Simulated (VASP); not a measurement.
# Er (P6_3/mmc) in VASP: vibrations by perturbation theory with PBE

Aim: the vibrations by perturbation theory of Er with PBE.

Program: VASP 6.6.1. These are calculated values, not measurements. Logs are shortened: lines on timing, memory, paths and dates and some standing lists are left out, and cuts for length are marked.

## (1) The cell of the first run

The structure is hexagonal, space group P6_3/mmc (No. 194). Conventional cell: a = 3.560 Å, b = 3.560 Å, c = 5.590 Å, α = 90.00°, β = 90.00°, γ = 120.00°. Er (site symmetry -6m2) has 12 Er at 3.47 to 3.56 Å within 4.6 Å.

## (2) Vibrations by perturbation theory, PBE

The input, INCAR:

```
SYSTEM = Er
ALGO = Normal
EDIFF = 1E-8
ENCUT = 600
GGA = PE
GGA_COMPAT = .False.
IBRION = 8
ISIF = 2
ISMEAR = -1
LASPH = .True.
LCHARG = .False.
LMAXMIX = 6
LREAL = .False.
LWAVE = .False.
NELM = 200
NSW = 1
PREC = Accurate
SIGMA = 0.1
```

The input, KPOINTS:

```
k-points
0
Gamma
  6 6 4
  0 0 0
```

The input, POSCAR:

```
Er
1.0
    3.5600000000      0.0000000000      0.0000000000
   -1.7800000000      3.0830500000      0.0000000000
    0.0000000000      0.0000000000      5.5900000000
Er
2
Direct
    0.3333333333      0.6666666667      0.2500000000
    0.6666666667      0.3333333333      0.7500000000
```

Potentials or basis: VASP PAW PBE potentials, release 64 (Er).

Started as:

```sh
$ cat potpaw_PBE.64/Er/POTCAR > POTCAR
$ mpirun -np 1 vasp_std > vasp.out
```

OUTCAR:

```text
SYSTEM = Er
   EDIFF = 1E-8
   ENCUT = 600
   GGA = PE
   IBRION = 8
   ISIF = 2
   ISMEAR = -1
   LASPH = .True.
   LREAL = .False.
   NELM = 200
   NSW = 1
   PREC = Accurate

 ion  position               nearest neighbor table
   1  0.333  0.667  0.250-   2 3.47   2 3.47   2 3.47   2 3.47   2 3.47   2 3.47
   2  0.667  0.333  0.750-   1 3.47   1 3.47   1 3.47   1 3.47   1 3.47   1 3.47

  LATTYP: Found a hexagonal cell.
 ALAT       =     3.5600000000
 C/A-ratio  =     1.5702247191

  Lattice vectors:

 A1 = (   3.5600000000,   0.0000000000,   0.0000000000)
 A2 = (  -1.7800000000,   3.0830500000,   0.0000000000)
 A3 = (   0.0000000000,   0.0000000000,   5.5900000000)

Analysis of symmetry for initial positions (statically):
=====================================================================
 Subroutine PRICEL returns:
 Original cell was already a primitive cell.

 Routine SETGRP: Setting up the symmetry group for a
 hexagonal supercell.

 Subroutine GETGRP returns: Found 24 space group operations
 (whereof 12 operations were pure point group operations)
 out of a pool of 24 trial point group operations.

The static configuration has the point symmetry D_3d.
 The point group associated with its full space group is D_6h.

Analysis of symmetry for dynamics (positions and initial velocities):
=====================================================================
 Subroutine PRICEL returns:
 Original cell was already a primitive cell.

 Routine SETGRP: Setting up the symmetry group for a
 hexagonal supercell.

 Subroutine GETGRP returns: Found 24 space group operations
 (whereof 12 operations were pure point group operations)
 out of a pool of 24 trial point group operations.

The dynamic configuration has the point symmetry D_3d.
 The point group associated with its full space group is D_6h.

 Subroutine INISYM returns: Found 24 space group operations
 (whereof 12 operations are pure point group operations),
 and found     1 'primitive' translations

----------------------------------------------------------------------------------------

                                     Primitive cell

  volume of cell :      61.3539

  direct lattice vectors                    reciprocal lattice vectors
     3.560000000  0.000000000  0.000000000     0.280898876  0.162177065  0.000000000
    -1.780000000  3.083050000  0.000000000     0.000000000  0.324354130  0.000000000
     0.000000000  0.000000000  5.590000000     0.000000000  0.000000000  0.178890877

  length of vectors
     3.560000000  3.559999621  5.590000000     0.324354095  0.324354130  0.178890877

  position of ions in fractional coordinates (direct lattice)
     0.333333333  0.666666667  0.250000000
     0.666666667  0.333333333  0.750000000

  ion indices of the primitive-cell ions
   primitive index   ion index
                 1           1
                 2           2

----------------------------------------------------------------------------------------

 KPOINTS: k-points

Automatic generation of k-mesh.
 Grid dimensions read from file:
 generate k-points for:    6    6    4

 Generating k-lattice:

  Cartesian coordinates                     Fractional coordinates (reciprocal lattice)
[... 71 lines left out ...]
   ISMEAR =    -1;   SIGMA  =   0.10  broadening in eV -4-tet -1-fermi 0-gaus
   EFERMI_NEDOS =   21; number of points for ismear=-14 and -15
   IALGO  =     38    algorithm
   IMIX   =      4    mixing-type and parameters
     AMIX     =   0.40;   BMIX     =  1.00
     AMIX_MAG =   1.60;   BMIX_MAG =  1.00
  volume/ion in A,a.u.               =      30.68       207.02
  Fermi-wavevector in a.u.,A,eV,Ry     =   1.465362  2.769133 29.215598  2.147286
  Thomas-Fermi vector in A             =   2.581228
   LORBIT       =      0    0 simple, 1 ext, 2 COOP (PROOUT), +10 PAW based schemes
   GGA     = PE    functional components
   LHFCALC =     F    Hartree Fock is set to
   AEXX    =    0.0000 exact exchange contribution
   IVDW    =     0    specifies the selected vdW correction
   LEPSILON=     F    determine dielectric tensor
   LRPA    =     F    only Hartree local field effects (RPA)
 non-spin polarized calculation
  energy-cutoff  :      600.00
  volume of cell :       61.35
 maximum number of plane-waves:      2062
   NGX = 15   NGY = 15   NGZ = 23

--------------------------------------- Ionic step        1  -------------------------------------------

 number of electron      43.9999994 magnetization

 Free energy of the ion-electron system (eV)
  ---------------------------------------------------
  ext. energy  EPLUGINS =         0.00000000
  ---------------------------------------------------
  free energy    TOTEN  =        -8.33218587 eV

  energy without entropy =       -7.26152467  energy(sigma->0) =       -7.79685527

 E-fermi :   2.3234     XC(G=0): -10.1456

 val. band max:        2.3045916855   @ k =   0.3333   0.1667   0.2500
 cond. band min:       2.3298847611   @ k =   0.5000   0.0000   0.0000
 fundamental gap:      0.0252930756
 Fermi energy:         2.3234484229

 k-point     1 :       0.0000    0.0000    0.0000
  band No.  band energies     occupation
      1     -45.8400      2.00000
      2     -45.7804      2.00000
      3     -20.6132      2.00000
      4     -19.9908      2.00000
      5     -19.9908      2.00000
      6     -19.8778      2.00000
[... 598 lines left out ...]
     25       2.7494      0.02788
     26       2.7494      0.02788

------------------------ aborting loop because EDIFF is reached ----------------------------------------

  FORCE on cell =-STRESS in cart. coord.  units (eV):
  Direction    XX          YY          ZZ          XY          YZ          ZX
  --------------------------------------------------------------------------------------
  -------------------------------------------------------------------------------------
  Total        0.7474332      0.7474330      1.6208745      0.0000000     -0.0000000      0.0000000
  in kB       19.5182366     19.5182311     42.3270111      0.0000000     -0.0000000      0.0000000
  external PRESSURE =      27.1211596 kB  Pullay stress =       0.0000000 kB

 VOLUME and BASIS-vectors are now :
 -----------------------------------------------------------------------------
  energy-cutoff  :      600.00
  volume of cell :       61.35
      direct lattice vectors                 reciprocal lattice vectors
     3.560000000  0.000000000  0.000000000     0.280898876  0.162177065  0.000000000
    -1.780000000  3.083050000  0.000000000     0.000000000  0.324354130  0.000000000
     0.000000000  0.000000000  5.590000000     0.000000000  0.000000000  0.178890877

 POSITION                                       TOTAL-FORCE (eV/Angst)
 -----------------------------------------------------------------------------------
     -0.00000      2.05537      1.39750        -0.000000     -0.000000      0.000000
      1.78000      1.02768      4.19250         0.000000      0.000000      0.000000
 -----------------------------------------------------------------------------------
    total drift:                                0.000000     -0.000000      0.000000

  FREE ENERGIE OF THE ION-ELECTRON SYSTEM (eV)
  ---------------------------------------------------
  free  energy   TOTEN  =        -8.3321858748 eV

  energy  without entropy=       -7.2615246749  energy(sigma->0) =       -7.79685527

[... ionic steps 2 to 3 ...]

--------------------------------------- Ionic step        4  -------------------------------------------

------------------------ aborting loop because EDIFF is reached ----------------------------------------

[... ionic steps 5 to 5 ...]

--------------------------------------- Ionic step        6  -------------------------------------------

 Free energy of the ion-electron system (eV)
  ---------------------------------------------------
  ---------------------------------------------------
  free energy    TOTEN  =        -0.89978294 eV

  energy without entropy =       -0.89978354

------------------------ aborting loop because EDIFF is reached ----------------------------------------

 INTERNAL STRAIN TENSOR  FOR ION    1  DIRECTION 3   (eV/Angst):
 -----------------------------------------------------------------------------
     0.19533 -0.00000  0.00000
    -0.00000  0.19533  0.00000
     0.00000  0.00000  0.05368

 INTERNAL STRAIN TENSOR FOR ION    2 for displacements in x,y,z  (eV/Angst):
          X           Y           Z          XY          YZ          ZX
  --------------------------------------------------------------------------------
  x     0.00000     0.00000     0.00000     1.69001     0.00000     0.00000
  y     1.69001    -1.69001     0.00000     0.00000     0.00000     0.00000
  z    -0.00000     0.00000    -0.00000     0.00000     0.00000     0.00000

 SECOND DERIVATIVES (NOT SYMMETRIZED)
 ------------------------------------
               1X          1Y          1Z          2X          2Y          2Z
  1X   -13.975296    0.000000    0.000000   13.975296    0.000000    0.000000
  1Y     0.000000  -13.975292    0.000000    0.000000   13.975292    0.000000
  1Z    -0.000000   -0.000000   -5.526973    0.000000    0.000000    5.526973
  2X    13.975296    0.000000    0.000000  -13.975296    0.000000    0.000000
  2Y     0.000000   13.975292    0.000000    0.000000  -13.975292    0.000000
  2Z     0.000000    0.000000    5.526973   -0.000000   -0.000000   -5.526973

 Eigenvectors and eigenvalues of the dynamical matrix
 ----------------------------------------------------

   1 f  =    6.390726 THz    40.154115 2PiTHz  213.171669 cm-1    26.429907 meV
             X         Y         Z           dx          dy          dz
     -0.000000  2.055367  1.397500     0.707107   -0.000000   -0.000000
      1.780000  1.027683  4.192500    -0.707107    0.000000    0.000000
[... 21 lines left out ...]
   6 f  =    0.000000 THz     0.000000 2PiTHz    0.000000 cm-1     0.000000 meV
             X         Y         Z           dx          dy          dz
     -0.000000  2.055367  1.397500     0.000000    0.000000    0.707107
      1.780000  1.027683  4.192500    -0.000000    0.000000    0.707107

--------------------------------------------------------------------------------------------------------

 ELASTIC MODULI CONTR FROM IONIC RELAXATION (kBar)
 Direction    XX          YY          ZZ          XY          YZ          ZX
 --------------------------------------------------------------------------------
 XX          -5.3369      5.3369     -0.0000     -0.0000      0.0000      0.0000
 YY           5.3369     -5.3369      0.0000      0.0000      0.0000      0.0000
 ZZ          -0.0000      0.0000     -0.0000     -0.0000      0.0000      0.0000
 XY          -0.0000      0.0000     -0.0000     -5.3369      0.0000      0.0000
 YZ           0.0000      0.0000      0.0000      0.0000      0.0000      0.0000
 ZX           0.0000      0.0000      0.0000      0.0000      0.0000      0.0000
 --------------------------------------------------------------------------------
```

Run time: 9.7 min. Hardware: 1 thread of Intel Xeon 8481C, shared host; peak memory 0.4 GiB.

What came out:

* Highest phonon frequency at Γ: 213 cm⁻¹

Phonon frequencies in cm⁻¹ (negative: imaginary):
| q point | frequencies |
| --- | --- |
| (0.000, 0.000, 0.000) | 0 0 0 134 213 213 |

Caveat: the cell stands under pressure or tension, which shifts response properties; spin-orbit coupling is left out, which moves the levels of the heavy elements; semilocal functionals describe open f shells poorly, which spoils levels, moments and volumes. Spin polarisation is off, so any magnetic state and its effect on volume and gap are missing.
